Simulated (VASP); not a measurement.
Here is a VASP 6.6.1 calculation.

INCAR

```
SYSTEM = TaW30
  PREC = Accurate
  ENCUT = 400
  EDIFF = 1E-6
  ISMEAR = 1
  SIGMA = 0.1
  LREAL = Auto
  LASPH = .TRUE.
  NELM = 120
  ALGO = Normal
  ISIF = 2
  LWAVE = .FALSE.
  LCHARG = .FALSE.
  GGA = PE
  NBANDS = 236
  GGA_COMPAT = .FALSE.
```

File KPOINTS:

```
Automatic mesh
0
G
  1 1 1
  0 0 0
```

Contents of POSCAR:

```
TaW30
1.0
    0.0000000000      6.3684112200      6.3684112200
    6.3684112200      0.0000000000      6.3684112200
    6.3684112200      6.3684112200      0.0000000000
W Ta
30 1
Direct
   -0.0000731821     -0.0006422803     -0.0001034225
    0.1237077542      0.1232520520      0.1237391493
    0.2491730633      0.2486478186      0.2491765746
   -0.0002420510     -0.0007117152      0.4997771472
    0.1237748488      0.1231807830      0.6285793323
    0.2502900189      0.2497592963      0.7514636157
    0.3770658620      0.3764746788      0.8678913255
   -0.0001995999      0.4992800378     -0.0002017662
    0.1237632159      0.6280427633      0.1237212401
    0.2503054639      0.7509611481      0.2502597626
    0.3770206433      0.8674062794      0.3769750544
   -0.0016230703      0.4998312738      0.5002659689
    0.1309643447      0.6225356081      0.6230454976
    0.2512921221      0.7481120253      0.7485952016
    0.3708270284      0.8754634834      0.8760014516
    0.4998022154     -0.0007077418     -0.0002729001
    0.6286079011      0.1232000653      0.1237860488
    0.7514941486      0.2497625086      0.2502590954
    0.8679188651      0.3764630943      0.3770360096
    0.5003694565     -0.0021726605      0.5003730739
    0.6231039599      0.1303466493      0.6230316780
    0.7486690461      0.2507097505      0.7486579724
    0.8760159388      0.3702818222      0.8759696005
    0.5002917649      0.4998495603     -0.0016132784
    0.6230793700      0.6225399147      0.1309233049
    0.7486362812      0.7481059437      0.2512710772
    0.8760377608      0.8754534746      0.3707992595
    0.6224227154      0.6219508541      0.6224626494
    0.7495997758      0.7490443514      0.7495829793
    0.8764292879      0.8758782976      0.8764315072
    0.3788019560      0.3782581607      0.3788026088
```

Potentials or basis: VASP PAW PBE potentials, release 64 (W_sv, Ta_pv).

Command:

```console
$ cat potpaw_PBE.64/W_sv/POTCAR potpaw_PBE.64/Ta_pv/POTCAR > POTCAR
$ mpirun -np 1 vasp_gam > vasp.out
```

(1) What does it give for the largest force?

(2) Predict the pressure.

(3) Estimate the band gap on the k mesh.

## Answers

(1) 0.021 eV/Å.

(2) -13.1 GPa.

(3) zero (an odd number of electrons rules out a gap without spin polarisation).

Caveat: the k points lie up to 0.85 Å⁻¹ apart, too coarse for converged energies and pressures of a metal; spin-orbit coupling is left out, which moves the levels of the heavy elements.

Run time: the PBE single point behind this (31 atoms in its input) needed 8.1 min on one MPI rank of Intel Xeon 8259CL. The host was shared, so the time is rough.
